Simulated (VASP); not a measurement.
Write the native input for VASP 6.6.1 that does the following.

```yaml
Task: single point
Functional: PBEsol
Potentials_or_basis: VASP PAW PBE potentials, release 64 (Al, Ga_d, As)
Cutoff: 500 eV
k_mesh: 1 × 1 × 1, shifted
Occupations: fermi-dirac, width 0.05 eV
Spin: no spin polarisation
Dipole_correction: no
Further_INCAR_settings: LREAL = Auto; ALGO = Normal; EDIFF = 1e-06; NBANDS = 321; ISYM = -1
```

The structure of Al11Ga5As16 lies in POSCAR:

```
Al11Ga5As16
1.0
   11.9822903264      0.0000000008      0.0000000000
    0.0000009996     13.8629384202      0.0000000000
    0.0000000000      0.0000000000     13.1639793144
Al Ga As
33 15 48
Direct
    0.0007990000      0.1663950000      0.0002540000
    0.0005970000      0.1669450000      0.5000720000
    0.3336780000      0.1664140000      0.0001840000
    0.3338900000      0.1663530000      0.5003340000
    0.1674500000      0.4167260000      0.5000060000
    0.0006690000      0.6663940000      0.0004010000
    0.0010400000      0.6668430000      0.4998600000
    0.6671350000      0.1664220000      0.0000300000
    0.6673150000      0.1664920000      0.4999370000
    0.5004120000      0.4166540000      0.9998600000
    0.5001000000      0.4168490000      0.4999000000
    0.3336410000      0.6664240000      0.0000640000
    0.8341160000      0.4168430000      0.9999550000
    0.8339440000      0.4166980000      0.4997340000
    0.6674470000      0.6664650000      0.9997420000
    0.6666500000      0.6671180000      0.5000590000
    0.5002300000      0.9167420000      0.9997920000
    0.8342840000      0.9166840000      0.9997630000
    0.8336920000      0.9169480000      0.5003130000
    0.1668940000      0.0835310000      0.2503470000
    0.1666370000      0.0838370000      0.7503200000
    0.9999830000      0.3335120000      0.2499150000
    0.1669910000      0.5837680000      0.2502560000
    0.1663900000      0.5832020000      0.7502680000
    0.9996440000      0.8332270000      0.2502350000
    0.9999630000      0.8333600000      0.7502290000
    0.8327060000      0.0835360000      0.2499910000
    0.8326180000      0.0836430000      0.7502440000
    0.6662710000      0.3336160000      0.2501260000
    0.6663760000      0.3334450000      0.7504060000
    0.4996320000      0.5836660000      0.2502110000
    0.8332950000      0.5832780000      0.7500580000
    0.6665170000      0.8334960000      0.2499560000
    0.1674110000      0.4165900000      0.0003380000
    0.3340900000      0.6670050000      0.5006610000
    0.1673970000      0.9164780000      0.0007010000
    0.1673650000      0.9167010000      0.5005920000
    0.5003610000      0.9164490000      0.5004380000
    0.0003300000      0.3335340000      0.7506670000
    0.4996650000      0.0833720000      0.2509170000
    0.4996230000      0.0833930000      0.7505210000
    0.3334260000      0.3334930000      0.2502880000
    0.3333950000      0.3338870000      0.7509280000
    0.4996960000      0.5838870000      0.7502940000
    0.3331890000      0.8339740000      0.2505390000
    0.3330610000      0.8338170000      0.7504740000
    0.8331210000      0.5835080000      0.2506060000
    0.6663380000      0.8334430000      0.7505130000
    0.9999450000      0.1668090000      0.1873320000
    0.9998400000      0.1670270000      0.6872570000
    0.3337330000      0.1670590000      0.1874330000
    0.3336860000      0.1673630000      0.6876220000
    0.1671020000      0.4169240000      0.1873730000
    0.1670730000      0.4165870000      0.6872960000
    0.9999650000      0.6665990000      0.1874430000
    0.0000090000      0.6668830000      0.6870040000
    0.6662130000      0.1669260000      0.1872270000
    0.6660640000      0.1668590000      0.6871750000
    0.4997900000      0.4170880000      0.1871460000
    0.4999000000      0.4173200000      0.6872730000
    0.3335570000      0.6676140000      0.1872560000
    0.3333900000      0.6672770000      0.6875840000
    0.1667670000      0.9167860000      0.1876260000
    0.1667620000      0.9171990000      0.6874740000
    0.8334460000      0.4170850000      0.1871280000
    0.8335490000      0.4166100000      0.6870610000
    0.6667390000      0.6666860000      0.1870860000
    0.6665870000      0.6669380000      0.6873440000
    0.4998390000      0.9171180000      0.1872630000
    0.5000550000      0.9169520000      0.6875210000
    0.8333430000      0.9169370000      0.1869840000
    0.8333420000      0.9169180000      0.6873870000
    0.1670590000      0.0829700000      0.4374650000
    0.1670770000      0.0827280000      0.9374770000
    0.0006270000      0.3334800000      0.4370410000
    0.0006900000      0.3330740000      0.9375660000
    0.5003380000      0.0828070000      0.4377380000
    0.5002940000      0.0832500000      0.9373690000
    0.3336700000      0.3328840000      0.4372160000
    0.3334490000      0.3330660000      0.9377180000
    0.1675770000      0.5833260000      0.4373830000
    0.1670350000      0.5828970000      0.9373510000
    0.0004380000      0.8334660000      0.4374260000
    0.0008470000      0.8330210000      0.9373780000
    0.8339520000      0.0833760000      0.4370960000
    0.8337850000      0.0833360000      0.9372890000
    0.6667500000      0.3333090000      0.4372080000
    0.6671510000      0.3330580000      0.9374150000
    0.5000450000      0.5834020000      0.4373180000
    0.5002890000      0.5832930000      0.9372590000
    0.3333840000      0.8332500000      0.4377500000
    0.3332810000      0.8331260000      0.9374730000
    0.8335080000      0.5835640000      0.4375140000
    0.8339560000      0.5832690000      0.9370460000
    0.6668880000      0.8334450000      0.4371020000
    0.6670150000      0.8331810000      0.9374430000
```

The input as run:

INCAR

```
SYSTEM = Al11Ga5As16
PREC = Accurate ; ENCUT = 500
EDIFF = 1E-6 ; ISMEAR = -1
SIGMA = 0.05 ; LREAL = Auto
LASPH = .TRUE. ; NELM = 120
ALGO = Normal ; ISIF = 2
LWAVE = .FALSE. ; LCHARG = .TRUE.
GGA = PS ; LELF = .TRUE.
LVHAR = .TRUE. ; ISYM = -1
NBANDS = 321 ; GGA_COMPAT = .FALSE.
KPAR = 1
```

KPOINTS

```
explicit points
1
Reciprocal
  0.25000000   0.25000000   0.25000000 1
```

Potentials or basis: VASP PAW PBE potentials, release 64 (Al, Ga_d, As).

Launch:

```console
$ cat potpaw_PBE.64/Al/POTCAR potpaw_PBE.64/Ga_d/POTCAR potpaw_PBE.64/As/POTCAR > POTCAR
$ mpirun -np 4 vasp_std > vasp.out
```

It gave:

```yaml
Pressure: 0.3 GPa
Largest_force: 0.023 eV/Å
Band_gap_on_the_k_mesh: 1.67 eV
```

Caveat: the PAW data sets were made with another functional, which shifts forces and pressure a little; a shifted mesh leaves out Γ, where band edges can lie.

Wall time 12 min on 4 MPI ranks on AMD EPYC 7R43 64-Core Processor (Zen 3), on a shared host, peak memory 0.71 GiB a rank.
